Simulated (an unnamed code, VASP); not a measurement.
# Two plane-wave programs on Tc

```
Tc
1.0
     2.75128    0.00000    0.00000
    -1.37564    2.38268    0.00000
     0.00000    0.00000    4.39343
Tc
2
Direct
  0.33333 0.66667 0.75000
  0.66667 0.33333 0.25000
```

Alike in both runs: functional PBE; k mesh 8 × 8 × 4; occupations gaussian, width 0.05 eV; no spin polarisation.

The unnamed code relaxed the structure, and its values are those at the end. VASP's run is a single point on that final structure, the one shown.

```csv
,VASP,unnamed code
version,VASP 6.6.1,unnamed code
potentials or method,"VASP PAW PBE potentials, release 64 (Tc_pv)","scalar-relativistic, plane waves, PAW"
plane-wave cutoff (eV),500,600
valence electrons in the cell,26,30
```

VASP gave:

```
pressure (GPa) : -0.9
```

Question: Estimate the unnamed code's values.

Answer: Pressure (GPa): -0.1.

VASP's potentials hold 26 valence electrons a cell and the unnamed code's 30, so a difference there can come from the potentials and not from the codes.
